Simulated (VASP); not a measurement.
# Rh (P6_3/mmc) in VASP: further runs

Runs on Rh. Level: LDA. Tasks: single point, relaxation of cell and atoms.

Program: VASP 6.6.1. These are calculated values, not measurements. Logs are shortened: lines on timing, memory, paths and dates and some standing lists are left out, and cuts for length are marked.

## 1. The cell of the first run

The structure is hexagonal, space group P6_3/mmc (No. 194). Conventional cell: a = 2.731 Å, b = 2.731 Å, c = 4.428 Å, α = 90.00°, β = 90.00°, γ = 120.00°. Within 3.6 Å of Rh (site symmetry -6m2) lie 12 Rh at 2.72 to 2.73 Å.

This isn't the form of Rh at room conditions, which is fcc.

## 2. Single point, LDA

Input file INCAR:

```
PREC     = Accurate       # precision mode
ENCUT    = 500            # plane-wave cutoff, eV
EDIFF    = 1E-6           # SCF threshold, eV
ISMEAR   = 0              # smearing method
SIGMA    = 0.1            # smearing width, eV
LREAL    = False          # projectors in reciprocal space
LASPH    = True           # aspherical terms in the spheres
NELM     = 120            # most SCF steps
ALGO     = Normal         # electronic algorithm
ISIF     = 2              # what is computed and relaxed
LWAVE    = False          # write WAVECAR
LCHARG   = False          # write CHGCAR
GGA      = CA             # functional
NBANDS   = 22             # bands
GGA_COMPAT= False
```

Input file KPOINTS:

```
Automatic mesh
0
Gamma
  9 9 4
```

Input file POSCAR:

```
Rh
1.0
    2.7309790422      0.0000000000      0.0000000000
   -1.3654895211      2.3650972278      0.0000000000
    0.0000000000      0.0000000000      4.4284890000
Rh
2
Direct
    0.6666666700      0.3333333300      0.7500000000
    0.3333333300      0.6666666700      0.2500000000
```

Potentials or basis: VASP PAW LDA potentials, release 64 (Rh_pv).

Launch:

```bash
$ cat potpaw_LDA.64/Rh_pv/POTCAR > POTCAR
$ mpirun -np 1 vasp_std > vasp.out
```

OUTCAR:

```text
PREC = Accurate
   ENCUT = 500
   EDIFF = 1E-6
   ISMEAR = 0
   LREAL = False
   LASPH = True
   NELM = 120
   ISIF = 2
   GGA = CA

 ion  position               nearest neighbor table
   1  0.667  0.333  0.750-   2 2.72   2 2.72   2 2.72   2 2.72   2 2.72   2 2.72
   2  0.333  0.667  0.250-   1 2.72   1 2.72   1 2.72   1 2.72   1 2.72   1 2.72

  LATTYP: Found a hexagonal cell.
 ALAT       =     2.7309790422
 C/A-ratio  =     1.6215756077

  Lattice vectors:

 A1 = (   2.7309790422,   0.0000000000,   0.0000000000)
 A2 = (  -1.3654895211,   2.3650972278,   0.0000000000)
 A3 = (   0.0000000000,   0.0000000000,   4.4284890000)

Analysis of symmetry for initial positions (statically):
=====================================================================
 Subroutine PRICEL returns:
 Original cell was already a primitive cell.

 Routine SETGRP: Setting up the symmetry group for a
 hexagonal supercell.

 Subroutine GETGRP returns: Found 24 space group operations
 (whereof 12 operations were pure point group operations)
 out of a pool of 24 trial point group operations.

The static configuration has the point symmetry D_3d.
 The point group associated with its full space group is D_6h.

Analysis of symmetry for dynamics (positions and initial velocities):
=====================================================================
 Subroutine PRICEL returns:
 Original cell was already a primitive cell.

 Routine SETGRP: Setting up the symmetry group for a
 hexagonal supercell.

 Subroutine GETGRP returns: Found 24 space group operations
 (whereof 12 operations were pure point group operations)
 out of a pool of 24 trial point group operations.

The dynamic configuration has the point symmetry D_3d.
 The point group associated with its full space group is D_6h.

 Subroutine INISYM returns: Found 24 space group operations
 (whereof 12 operations are pure point group operations),
 and found     1 'primitive' translations

----------------------------------------------------------------------------------------

                                     Primitive cell

  volume of cell :      28.6037

  direct lattice vectors                    reciprocal lattice vectors
     2.730979042  0.000000000  0.000000000     0.366169049  0.211407799  0.000000000
    -1.365489521  2.365097228  0.000000000     0.000000000  0.422815599  0.000000000
     0.000000000  0.000000000  4.428489000     0.000000000  0.000000000  0.225810655

  length of vectors
     2.730979042  2.730979042  4.428489000     0.422815599  0.422815599  0.225810655

  position of ions in fractional coordinates (direct lattice)
     0.666666670  0.333333330  0.750000000
     0.333333330  0.666666670  0.250000000

  ion indices of the primitive-cell ions
   primitive index   ion index
                 1           1
                 2           2

----------------------------------------------------------------------------------------

 KPOINTS: Automatic mesh

Automatic generation of k-mesh.
 Grid dimensions read from file:
 generate k-points for:    9    9    4

 Generating k-lattice:

  Cartesian coordinates                     Fractional coordinates (reciprocal lattice)
     0.040685450  0.023489755  0.000000000     0.111111111  0.000000000  0.000000000
     0.000000000  0.046979511  0.000000000     0.000000000  0.111111111  0.000000000
     0.000000000  0.000000000  0.056452664     0.000000000  0.000000000  0.250000000

  Length of vectors
     0.046979511  0.046979511  0.056452664

  Shift w.r.t. Gamma in fractional coordinates (k-lattice)
     0.000000000  0.000000000  0.000000000

 Subroutine IBZKPT returns following result:
 ===========================================

 Found     36 irreducible k-points:

 Following reciprocal coordinates:
            Coordinates               Weight
  0.000000  0.000000  0.000000      1.000000
  0.111111  0.000000  0.000000      6.000000
  0.222222  0.000000  0.000000      6.000000
  0.333333  0.000000  0.000000      6.000000
  0.444444  0.000000  0.000000      6.000000
  0.111111  0.111111  0.000000      6.000000
[... 16 lines left out ...]
  0.333333  0.222222  0.250000     24.000000
  0.333333  0.333333  0.250000      4.000000
 [... further k-points ...]
   k-points           NKPTS =     36   k-points in BZ     NKDIM =     36   number of bands    NBANDS=     22
   number of dos      NEDOS =    301   number of ions     NIONS =      2
   total plane-waves  NPLWV =  12800
   dimension x,y,z NGX =    20 NGY =   20 NGZ =   32
   dimension x,y,z NGXF=    40 NGYF=   40 NGZF=   64
   ions per type =               2
   NGX,Y,Z   is equivalent  to a cutoff of  12.17, 12.17, 12.01 a.u.
   NGXF,Y,Z  is equivalent  to a cutoff of  24.35, 24.35, 24.03 a.u.
 SYSTEM =  unknown system
   PREC   = accura    normal or accurate (medium, high low for compatibility)
   ISTART =      0    job   : 0-new  1-cont  2-samecut
   ICHARG =      2    charge: 1-file 2-atom 10-const
   ISPIN  =      1    spin polarized calculation?
   LNONCOLLINEAR =      F non collinear calculations
   LSORBIT =      F    spin-orbit coupling
   LASPH  =      T    aspherical Exc in radial PAW
   ENCUT  =  500.0 eV  36.75 Ry    6.06 a.u.   4.98  4.98  8.07*2*pi/ulx,y,z
   NELM   =    120;   NELMIN=  2; NELMDL= -5     # of ELM steps
   EDIFF  = 0.1E-05   stopping-criterion for ELM
   LREAL  =      F    real-space projection
   EDIFFG = 0.1E-04   stopping-criterion for IOM
   NSW    =      0    number of steps for IOM
   IBRION =     -1    ionic relax: 0-MD 1-quasi-New 2-CG
   NFREE  =      0    steps in history (QN), initial steepest desc. (CG)
   ISIF   =      2    stress and relaxation
   ISYM   =      2    0-nonsym 1-usesym 2-fastsym
   POTIM  = 0.5000    time-step for ionic-motion
   TEBEG  =    0.0;   TEEND  =   0.0 temperature during run
   PSTRESS=    0.0 pullay stress
   NELECT =      30.0000    total number of electrons
   NUPDOWN=      -1.0000    fix difference up-down
   EMIN   =  10.00;   EMAX   =-10.00  energy-range for DOS
   EFERMI =   0.00;   METHOD = LEGACY
   ISMEAR =     0;   SIGMA  =   0.10  broadening in eV -4-tet -1-fermi 0-gaus
   EFERMI_NEDOS =   21; number of points for ismear=-14 and -15
   IALGO  =     38    algorithm
   IMIX   =      4    mixing-type and parameters
     AMIX     =   0.40;   BMIX     =  1.00
     AMIX_MAG =   1.60;   BMIX_MAG =  1.00
  volume/ion in A,a.u.               =      14.30        96.51
  Fermi-wavevector in a.u.,A,eV,Ry     =   1.663314  3.143208 37.642066  2.766614
  Thomas-Fermi vector in A             =   2.750053
   LORBIT       =      0    0 simple, 1 ext, 2 COOP (PROOUT), +10 PAW based schemes
   GGA     = CA    functional components
   LHFCALC =     F    Hartree Fock is set to
   AEXX    =    0.0000 exact exchange contribution
   IVDW    =     0    specifies the selected vdW correction
   LEPSILON=     F    determine dielectric tensor
   LRPA    =     F    only Hartree local field effects (RPA)
 non-spin polarized calculation
 Gauss-broadening in eV      SIGMA  =   0.10
  energy-cutoff  :      500.00
  volume of cell :       28.60
 maximum number of plane-waves:       756
 NGX is ok and might be reduce to    20

 number of electron      30.0000011 magnetization

 Free energy of the ion-electron system (eV)
  ---------------------------------------------------
  ext. energy  EPLUGINS =         0.00000000
  ---------------------------------------------------
  free energy    TOTEN  =       -17.19940121 eV

  energy without entropy =      -17.18807420  energy(sigma->0) =      -17.19373771

 E-fermi :  10.9960     XC(G=0): -14.1018

 val. band max:       10.9828163690   @ k =   0.3333   0.0000   0.5000
 cond. band min:      11.0723597280   @ k =   0.2222   0.1111   0.5000
 fundamental gap:      0.0895433591
 Fermi energy:        10.9959817626

 k-point     1 :       0.0000    0.0000    0.0000
  band No.  band energies     occupation
      1     -35.7630      2.00000
      2     -35.1928      2.00000
      3     -35.1928      2.00000
      4     -35.1011      2.00000
      5     -35.0984      2.00000
      6     -35.0984      2.00000
[... 14 lines left out ...]
     21      29.0710      0.00000
     22      29.6881      0.00000

 k-point     2 :       0.1111    0.0000    0.0000
  band No.  band energies     occupation
      1     -35.7379      2.00000
      2     -35.2496      2.00000
      3     -35.2111      2.00000
      4     -35.1572      2.00000
      5     -35.1116      2.00000
      6     -35.1077      2.00000
[... 14 lines left out ...]
     21      29.5182      0.00000
     22      29.6770      0.00000

 k-point     3 :       0.2222    0.0000    0.0000
  band No.  band energies     occupation
      1     -35.6689      2.00000
      2     -35.3937      2.00000
      3     -35.3025      2.00000
      4     -35.2558      2.00000
      5     -35.1434      2.00000
      6     -35.1327      2.00000
[... 14 lines left out ...]
     21      28.3074      0.00000
     22      28.8454      0.00000

 k-point     4 :       0.3333    0.0000    0.0000
  band No.  band energies     occupation
      1     -35.5748      2.00000
      2     -35.5579      2.00000
      3     -35.4620      2.00000
      4     -35.3046      2.00000
      5     -35.1951      2.00000
      6     -35.1625      2.00000
[... 14 lines left out ...]
     21      25.7540      0.00000
     22      26.8482      0.00000

 k-point     5 :       0.4444    0.0000    0.0000
  band No.  band energies     occupation
      1     -35.6650      2.00000
      2     -35.5632      2.00000
      3     -35.4916      2.00000
      4     -35.3356      2.00000
      5     -35.2506      2.00000
      6     -35.1826      2.00000
[... 14 lines left out ...]
     21      24.1093      0.00000
     22      25.4189      0.00000

 k-point     6 :       0.1111    0.1111    0.0000
  band No.  band energies     occupation
      1     -35.6908      2.00000
      2     -35.3357      2.00000
      3     -35.2911      2.00000
      4     -35.2144      2.00000
      5     -35.1354      2.00000
      6     -35.1328      2.00000
[... 14 lines left out ...]
     21      27.3866      0.00000
     22      29.7471      0.00000

 k-point     7 :       0.2222    0.1111    0.0000
  band No.  band energies     occupation
      1     -35.6084      2.00000
      2     -35.4765      2.00000
      3     -35.4202      2.00000
      4     -35.2838      2.00000
      5     -35.1768      2.00000
      6     -35.1754      2.00000
[... 324 lines left out ...]
      6     -35.2040      2.00000
[... 14 lines left out ...]
     21      24.2231      0.00000
     22      25.5677      0.00000

 k-point    21 :       0.4444    0.1111    0.2500
  band No.  band energies     occupation
      1     -35.7021      2.00000
      2     -35.6235      2.00000
      3     -35.4059      2.00000
      4     -35.3225      2.00000
      5     -35.2779      2.00000
      6     -35.2184      2.00000
[... 14 lines left out ...]
     21      23.6017      0.00000
     22      26.2601      0.00000

 k-point    22 :       0.2222    0.2222    0.2500
  band No.  band energies     occupation
      1     -35.6179      2.00000
      2     -35.5675      2.00000
      3     -35.3865      2.00000
      4     -35.3736      2.00000
      5     -35.2677      2.00000
      6     -35.2030      2.00000
[... 14 lines left out ...]
     21      23.9999      0.00000
     22      26.1211      0.00000

 k-point    23 :       0.3333    0.2222    0.2500
  band No.  band energies     occupation
      1     -35.6400      2.00000
      2     -35.5905      2.00000
      3     -35.4606      2.00000
      4     -35.3623      2.00000
      5     -35.3070      2.00000
      6     -35.2341      2.00000
[... 14 lines left out ...]
     21      22.6773      0.00000
     22      25.2763      0.00000

 k-point    24 :       0.3333    0.3333    0.2500
  band No.  band energies     occupation
      1     -35.5711      2.00000
      2     -35.5711      2.00000
      3     -35.5531      2.00000
      4     -35.4134      2.00000
      5     -35.2746      2.00000
      6     -35.2746      2.00000
[... 14 lines left out ...]
     21      22.4632      0.00000
     22      22.4632      0.00000

 [... further k-points ...]

------------------------ aborting loop because EDIFF is reached ----------------------------------------

  FORCE on cell =-STRESS in cart. coord.  units (eV):
  Direction    XX          YY          ZZ          XY          YZ          ZX
  --------------------------------------------------------------------------------------
  -------------------------------------------------------------------------------------
  Total       -3.3470538     -3.3470538     -3.5719036      0.0000000      0.0000000      0.0000000
  in kB     -187.4780134   -187.4780134   -200.0724914      0.0000000      0.0000000      0.0000000
  external PRESSURE =    -191.6761727 kB  Pullay stress =       0.0000000 kB

 VOLUME and BASIS-vectors are now :
 -----------------------------------------------------------------------------
  energy-cutoff  :      500.00
  volume of cell :       28.60
      direct lattice vectors                 reciprocal lattice vectors
     2.730979042  0.000000000  0.000000000     0.366169049  0.211407799  0.000000000
    -1.365489521  2.365097228  0.000000000     0.000000000  0.422815599  0.000000000
     0.000000000  0.000000000  4.428489000     0.000000000  0.000000000  0.225810655

 POSITION                                       TOTAL-FORCE (eV/Angst)
 -----------------------------------------------------------------------------------
      1.36549      0.78837      3.32137        -0.000000     -0.000000      0.000000
     -0.00000      1.57673      1.10712         0.000000      0.000000      0.000000
 -----------------------------------------------------------------------------------
    total drift:                               -0.000005      0.000003     -0.000000

  FREE ENERGIE OF THE ION-ELECTRON SYSTEM (eV)
  ---------------------------------------------------
  free  energy   TOTEN  =       -17.1994012114 eV

  energy  without entropy=      -17.1880742017  energy(sigma->0) =      -17.19373771
```

Run time: 16 s. Hardware: 1 thread of Intel Xeon 8481C, shared host; peak memory 0.14 GiB.

What came out:

```yaml
Free_energy: -17.1994 eV
Pressure: -19.2 GPa
Band_gap_on_the_k_mesh: zero (bands 15 and 16 overlap by 1.98 eV)
```

Stress tensor (GPa, compression positive):
```
-18.75   0.00   0.00
  0.00 -18.75   0.00
  0.00   0.00 -20.01
```

Levels at points of the mesh, in eV from the Fermi level:
| k point | band 12 | band 13 | band 14 | band 15 | band 16 | band 17 | band 18 | band 19 |
| --- | --- | --- | --- | --- | --- | --- | --- | --- |
| (0.00, 0.00, 0.00) | -2.31 | -2.31 | -1.72 | -1.72 | 0.21 | 0.21 | 0.79 | 8.23 |
| (0.00, 0.00, 0.50) | -2.90 | -2.90 | -2.90 | -0.34 | -0.34 | -0.34 | -0.34 | 14.71 |

Caveat: the cell stands under tension.

[end of part 1 of 2]

The gap in the log of VASP goes by the Fermi energy; the results here count the filled bands.